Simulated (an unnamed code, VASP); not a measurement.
# Two plane-wave programs on SnTe

```
Sn Te
1.0
     3.90470    0.00000    0.00000
     0.00000    3.90470    0.00000
     0.00000    0.00000    3.90470
Sn Te
1 1
Direct
  0.00000 0.00000 0.00000
  0.50000 0.50000 0.53842
```

Change from the starting cell: all Te atoms moved +0.150 Å, as atom 2 along Cartesian [0 0 1].

Alike in both runs: task single point; functional r2SCAN; k mesh 12 × 12 × 12; occupations gaussian, width 0.15 eV; no spin polarisation.

```csv
,VASP,unnamed code
version,VASP 6.6.1,unnamed code
potentials or method,"VASP PAW PBE potentials, release 64 (Sn_d, Te)","scalar-relativistic, plane waves, PAW"
plane-wave cutoff (eV),550,500
valence electrons in the cell,20,30
```

```tsv
	VASP	unnamed code	unnamed code less VASP
gap on the k mesh at the Fermi level (eV)	none	none	-
pressure (GPa)	-0.4	-0.4	0.00
traceless stress, the component that is largest in VASP (GPa)	0.13	0.13	+0.003
rms of the force components (eV/Å)	0.100	0.102	+0.0019
```

VASP's potentials were made for PBE, not for r2SCAN. Atom by atom the forces differ by 0.002 eV/Å (rms over components). A gap of «none» marks a metal or a gap that the smearing closes. The functional is the same, so the differences come from potentials, cutoffs and numerics. VASP's potentials hold 20 valence electrons a cell and the unnamed code's 30, so a difference there can come from the potentials and not from the codes.

Neither program's run includes spin-orbit coupling.
